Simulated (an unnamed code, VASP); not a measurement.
## CdSe: VASP beside the unnamed code

```
Cd Se
1.0
     3.70715    0.00000    0.00000
     0.00000    3.70715    0.00000
     0.00000    0.00000    4.12272
Cd Se
1 1
Cartesian
  0.0000 0.0000 0.0000
  0.0000 0.0000 2.0614
```

Alike in both runs: task relaxation of cell and atoms; functional PBE; k mesh 6 × 6 × 4; occupations gaussian, width 0.1 eV; no spin polarisation.

```csv
,VASP,unnamed code
version,VASP 6.6.1,unnamed code
potentials or method,"VASP PAW PBE potentials, release 64 (Cd, Se)","scalar-relativistic, plane waves, PAW"
plane-wave cutoff (eV),600,420
valence electrons in the cell,18,36
```

The unnamed code gave:

| Quantity | Value |
| --- | --- |
| gap on the k mesh at the Fermi level, each at its own relaxed structure (eV) | none |
| relaxed volume (Å³/atom) | 37.92 |
| relaxed length of the cell vector where the two differ most in proportion (Å) | 3.896 |

Q: Estimate VASP's values.

A: gap on the k mesh at the Fermi level, each at its own relaxed structure (eV): none; relaxed volume (Å³/atom): 37.44; relaxed length of the cell vector where the two differ most in proportion (Å): 3.857.

A gap of «none» marks a metal or a gap that the smearing closes. VASP's potentials hold 18 valence electrons a cell and the unnamed code's 36, so a difference there can come from the potentials and not from the codes.

The k mesh is coarse, so the values compare programs but aren't converged. Noted on VASP's run: the volume moved by over 15 %.

Cost of the runs:

- unnamed code: 17 s of wall time on 1 thread of an Intel Xeon Platinum 8488C (Sapphire Rapids), started by `dft run input.yaml --threads 1 --pin off --max-ram 2560MiB --backend cpu --events-out ev --progress --plain --runs-dir out`.

Each run was timed once on a host shared with other jobs, which can slow it. The unnamed code's time covers its whole relaxation, of 9 steps. The unnamed code was a development build.
